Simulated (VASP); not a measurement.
# Rh (Fm-3m) in VASP: single point with r2SCAN

Aim: the single point of Rh with r2SCAN.

Everything below comes from runs of VASP 6.6.1. Logs are shortened: lines on timing, memory, paths and dates and some standing lists are left out, and cuts for length are marked.

**1. The cell of the first run**

It takes space group Fm-3m (No. 225, cubic). Conventional cell: a = 3.874 Å, b = 3.874 Å, c = 3.874 Å, α = 90.00°, β = 90.00°, γ = 90.00°. Rh (site symmetry m-3m) has 12 Rh at 2.74 Å within 3.6 Å.

**2. Single point, r2SCAN**

The input, POSCAR:

```
Rh
1.0
    0.0000000000      1.9372158723      1.9372158723
    1.9372158723      0.0000000000      1.9372158723
    1.9372158723      1.9372158723      0.0000000000
Rh
1
Direct
    0.0000000000      0.0000000000      0.0000000000
```

The input, INCAR.step1:

```
PREC = Accurate ; ENCUT = 550
ISMEAR = 1 ; SIGMA = 0.1
LREAL = False ; LASPH = True
NELM = 120 ; NBANDS = 14
GGA = PE ; ALGO = Normal
EDIFF = 1E-5 ; LWAVE = True
LCHARG = False ; GGA_COMPAT = False
```

The input, INCAR.step2:

```
PREC = Accurate ; ENCUT = 550
EDIFF = 1E-6 ; ISMEAR = 1
SIGMA = 0.1 ; LREAL = False
LASPH = True ; NELM = 120
ALGO = Normal ; ISIF = 2
LWAVE = False ; LCHARG = True
METAGGA = R2SCAN ; LMIXTAU = True
LELF = True ; LVHAR = True
NBANDS = 14 ; ISTART = 1
GGA_COMPAT = False
```

The input, KPOINTS:

```
Automatic mesh
0
Gamma
  18 18 18
```

Potentials or basis: VASP PAW PBE potentials, release 64 (Rh_pv).

Started as:

```sh
> cat potpaw_PBE.64/Rh_pv/POTCAR > POTCAR
> cp INCAR.step1 INCAR
> mpirun -np 1 vasp_std > vasp.out
> cp INCAR.step2 INCAR
> mpirun -np 1 vasp_std > vasp.out
```

OUTCAR:

```text
PREC = Accurate
   ENCUT = 550
   EDIFF = 1E-6
   ISMEAR = 1
   LREAL = False
   LASPH = True
   NELM = 120
   ISIF = 2
   METAGGA = R2SCAN
   ISTART = 1

 ion  position               nearest neighbor table
   1  0.000  0.000  0.000-

  LATTYP: Found a face centered cubic cell.
 ALAT       =     3.8744317446

  Lattice vectors:

 A1 = (   0.0000000000,   1.9372158723,   1.9372158723)
 A2 = (   1.9372158723,   0.0000000000,   1.9372158723)
 A3 = (   1.9372158723,   1.9372158723,   0.0000000000)

Analysis of symmetry for initial positions (statically):
=====================================================================
 Subroutine PRICEL returns:
 Original cell was already a primitive cell.

 Routine SETGRP: Setting up the symmetry group for a
 face centered cubic supercell.

 Subroutine GETGRP returns: Found 48 space group operations
 (whereof 48 operations were pure point group operations)
 out of a pool of 48 trial point group operations.

The static configuration has the point symmetry O_h .

Analysis of symmetry for dynamics (positions and initial velocities):
=====================================================================
 Subroutine PRICEL returns:
 Original cell was already a primitive cell.

 Routine SETGRP: Setting up the symmetry group for a
 face centered cubic supercell.

 Subroutine GETGRP returns: Found 48 space group operations
 (whereof 48 operations were pure point group operations)
 out of a pool of 48 trial point group operations.

The dynamic configuration has the point symmetry O_h .

 Subroutine INISYM returns: Found 48 space group operations
 (whereof 48 operations are pure point group operations),
 and found     1 'primitive' translations

----------------------------------------------------------------------------------------

                                     Primitive cell

  volume of cell :      14.5400

  direct lattice vectors                    reciprocal lattice vectors
     0.000000000  1.937215872  1.937215872    -0.258102366  0.258102366  0.258102366
     1.937215872  0.000000000  1.937215872     0.258102366 -0.258102366  0.258102366
     1.937215872  1.937215872  0.000000000     0.258102366  0.258102366 -0.258102366

  length of vectors
     2.739636960  2.739636960  2.739636960     0.447046411  0.447046411  0.447046411

  position of ions in fractional coordinates (direct lattice)
     0.000000000  0.000000000  0.000000000

  ion indices of the primitive-cell ions
   primitive index   ion index
                 1           1

----------------------------------------------------------------------------------------

 KPOINTS: Automatic mesh

Automatic generation of k-mesh.
 Grid dimensions read from file:
 generate k-points for:   18   18   18

 Generating k-lattice:

  Cartesian coordinates                     Fractional coordinates (reciprocal lattice)
    -0.014339020  0.014339020  0.014339020     0.055555556  0.000000000  0.000000000
     0.014339020 -0.014339020  0.014339020     0.000000000  0.055555556  0.000000000
     0.014339020  0.014339020 -0.014339020     0.000000000  0.000000000  0.055555556

  Length of vectors
     0.024835912  0.024835912  0.024835912

  Shift w.r.t. Gamma in fractional coordinates (k-lattice)
     0.000000000  0.000000000  0.000000000

 Subroutine IBZKPT returns following result:
 ===========================================

 Found    195 irreducible k-points:

 Following reciprocal coordinates:
            Coordinates               Weight
  0.000000  0.000000  0.000000      1.000000
  0.055556  0.000000  0.000000      8.000000
  0.111111  0.000000  0.000000      8.000000
  0.166667  0.000000  0.000000      8.000000
  0.222222  0.000000  0.000000      8.000000
  0.277778  0.000000  0.000000      8.000000
[... 16 lines left out ...]
 -0.277778  0.055556  0.000000     24.000000
 -0.222222  0.055556  0.000000     24.000000
 [... further k-points ...]
   k-points           NKPTS =    195   k-points in BZ     NKDIM =    195   number of bands    NBANDS=     14
   number of dos      NEDOS =    301   number of ions     NIONS =      1
   total plane-waves  NPLWV =  13824
   dimension x,y,z NGX =    24 NGY =   24 NGZ =   24
   dimension x,y,z NGXF=    48 NGYF=   48 NGZF=   48
   ions per type =               1
   NGX,Y,Z   is equivalent  to a cutoff of  14.56, 14.56, 14.56 a.u.
   NGXF,Y,Z  is equivalent  to a cutoff of  29.13, 29.13, 29.13 a.u.
 SYSTEM =  unknown system
   PREC   = accura    normal or accurate (medium, high low for compatibility)
   ISTART =      1    job   : 0-new  1-cont  2-samecut
   ICHARG =      0    charge: 1-file 2-atom 10-const
   ISPIN  =      1    spin polarized calculation?
   LNONCOLLINEAR =      F non collinear calculations
   LSORBIT =      F    spin-orbit coupling
   LASPH  =      T    aspherical Exc in radial PAW
   ENCUT  =  550.0 eV  40.42 Ry    6.36 a.u.   5.24  5.24  5.24*2*pi/ulx,y,z
   NELM   =    120;   NELMIN=  2; NELMDL=  0     # of ELM steps
   EDIFF  = 0.1E-05   stopping-criterion for ELM
   LREAL  =      F    real-space projection
   EDIFFG = 0.1E-04   stopping-criterion for IOM
   NSW    =      0    number of steps for IOM
   IBRION =     -1    ionic relax: 0-MD 1-quasi-New 2-CG
   NFREE  =      0    steps in history (QN), initial steepest desc. (CG)
   ISIF   =      2    stress and relaxation
   ISYM   =      2    0-nonsym 1-usesym 2-fastsym
   POTIM  = 0.5000    time-step for ionic-motion
   TEBEG  =    0.0;   TEEND  =   0.0 temperature during run
   PSTRESS=    0.0 pullay stress
   NELECT =      15.0000    total number of electrons
   NUPDOWN=      -1.0000    fix difference up-down
   EMIN   =  10.00;   EMAX   =-10.00  energy-range for DOS
   EFERMI =   0.00;   METHOD = LEGACY
   ISMEAR =     1;   SIGMA  =   0.10  broadening in eV -4-tet -1-fermi 0-gaus
   EFERMI_NEDOS =   21; number of points for ismear=-14 and -15
   IALGO  =     38    algorithm
   IMIX   =      4    mixing-type and parameters
     AMIX     =   0.40;   BMIX     =  1.00
     AMIX_MAG =   1.60;   BMIX_MAG =  1.00
  volume/ion in A,a.u.               =      14.54        98.12
  Fermi-wavevector in a.u.,A,eV,Ry     =   1.654184  3.125955 37.229972  2.736326
  Thomas-Fermi vector in A             =   2.742495
   LORBIT       =      0    0 simple, 1 ext, 2 COOP (PROOUT), +10 PAW based schemes
   METAGGA = R2SCAN    functional components
   LHFCALC =     F    Hartree Fock is set to
   AEXX    =    0.0000 exact exchange contribution
   IVDW    =     0    specifies the selected vdW correction
   LEPSILON=     F    determine dielectric tensor
   LRPA    =     F    only Hartree local field effects (RPA)
 non-spin polarized calculation
 Methfessel and Paxton  Order N= 1 SIGMA  =   0.10
  energy-cutoff  :      550.00
  volume of cell :       14.54
 maximum number of plane-waves:       444
 NGX is ok and might be reduce to    24

 number of electron      14.9999998 magnetization

 Free energy of the ion-electron system (eV)
  ---------------------------------------------------
  ext. energy  EPLUGINS =         0.00000000
  ---------------------------------------------------
  free energy    TOTEN  =       -24.10298379 eV

  energy without entropy =      -24.10265252  energy(sigma->0) =      -24.10287337

 E-fermi :  10.7399     XC(G=0): -14.7911

 val. band max:       10.7371252770   @ k =   0.5000   0.2222   0.1111
 cond. band min:      10.7444057302   @ k =   0.5000   0.3889   0.0000
 fundamental gap:      0.0072804532
 Fermi energy:        10.7399483192

 k-point     1 :       0.0000    0.0000    0.0000
  band No.  band energies     occupation
      1     -36.9610      2.00000
      2     -36.9610      2.00000
      3     -36.9610      2.00000
      4       2.9751      2.00000
      5       7.8252      2.00000
      6       7.8252      2.00000
      7       7.8252      2.00000
      8       9.7391      2.00000
      9       9.7391      2.00000
     10      27.4718      0.00000
     11      28.1855      0.00000
     12      32.8969      0.00000
     13      32.8969      0.00000
     14      32.8969      0.00000

 k-point     2 :       0.0556    0.0000    0.0000
  band No.  band energies     occupation
      1     -36.9812      2.00000
      2     -36.9638      2.00000
      3     -36.9638      2.00000
      4       3.0987      2.00000
      5       7.7726      2.00000
      6       7.8722      2.00000
      7       7.8722      2.00000
      8       9.7140      2.00000
      9       9.7140      2.00000
     10      27.6379      0.00000
     11      28.1855      0.00000
     12      32.1860      0.00000
     13      33.0658      0.00000
     14      33.0658      0.00000

 k-point     3 :       0.1111    0.0000    0.0000
  band No.  band energies     occupation
      1     -37.0390      2.00000
      2     -36.9717      2.00000
      3     -36.9717      2.00000
      4       3.4542      2.00000
      5       7.6412      2.00000
      6       7.9943      2.00000
      7       7.9943      2.00000
      8       9.6614      2.00000
      9       9.6614      2.00000
     10      28.0699      0.00000
     11      28.1853      0.00000
     12      30.6963      0.00000
     13      33.5538      0.00000
     14      33.5538      0.00000
[... 324 lines left out ...]
 k-point    23 :      -0.2778    0.0556    0.0000
  band No.  band energies     occupation
      1     -37.3814      2.00000
      2     -37.0414      2.00000
      3     -37.0131      2.00000
      4       5.0821      2.00000
      5       7.9534      2.00000
      6       8.1272      2.00000
      7       8.1680      2.00000
      8       9.9536      2.00000
      9      10.6763      1.87132
     10      24.6077      0.00000
     11      28.1856      0.00000
     12      28.5910      0.00000
     13      33.6179      0.00000
     14      36.4581      0.00000

 k-point    24 :      -0.2222    0.0556    0.0000
  band No.  band energies     occupation
      1     -37.2732      2.00000
      2     -37.0252      2.00000
      3     -36.9971      2.00000
      4       4.8099      2.00000
      5       7.5048      2.00000
      6       8.1864      2.00000
      7       8.2358      2.00000
      8       9.5892      2.00000
      9      10.2345      2.00000
     10      26.5155      0.00000
     11      28.1857      0.00000
     12      29.0124      0.00000
     13      33.9782      0.00000
     14      36.0038      0.00000

 [... further k-points ...]

------------------------ aborting loop because EDIFF is reached ----------------------------------------

  FORCE on cell =-STRESS in cart. coord.  units (eV):
  Direction    XX          YY          ZZ          XY          YZ          ZX
  --------------------------------------------------------------------------------------
  -------------------------------------------------------------------------------------
  Total       -1.2145231     -1.2145231     -1.2145231     -0.0000000     -0.0000000      0.0000000
  in kB     -133.8296410   -133.8296410   -133.8296410     -0.0000000     -0.0000000      0.0000000
  external PRESSURE =    -133.8296410 kB  Pullay stress =       0.0000000 kB

 VOLUME and BASIS-vectors are now :
 -----------------------------------------------------------------------------
  energy-cutoff  :      550.00
  volume of cell :       14.54
      direct lattice vectors                 reciprocal lattice vectors
     0.000000000  1.937215872  1.937215872    -0.258102366  0.258102366  0.258102366
     1.937215872  0.000000000  1.937215872     0.258102366 -0.258102366  0.258102366
     1.937215872  1.937215872  0.000000000     0.258102366  0.258102366 -0.258102366

 POSITION                                       TOTAL-FORCE (eV/Angst)
 -----------------------------------------------------------------------------------
      0.00000      0.00000      0.00000         0.000000      0.000000      0.000000
 -----------------------------------------------------------------------------------
    total drift:                               -0.000000      0.000000     -0.000000

  FREE ENERGIE OF THE ION-ELECTRON SYSTEM (eV)
  ---------------------------------------------------
  free  energy   TOTEN  =       -24.1029837930 eV

  energy  without entropy=      -24.1026525167  energy(sigma->0) =      -24.10287337
```

It took 99 s on 1 thread of Intel Xeon 8481C, shared host; peak memory 0.17 GiB.

Results:

| Quantity | Value |
| --- | --- |
| Free energy | -24.1030 eV |
| Pressure | -13.4 GPa |
| Band gap on the k mesh | zero (an odd number of electrons rules out a gap without spin polarisation) |

Caveat: the cell stands under tension; an empty level that is flat over the whole mesh can mark a ghost state of the potentials, or a narrow d or f band; the PAW data sets were made with another functional, which shifts forces and pressure a little.
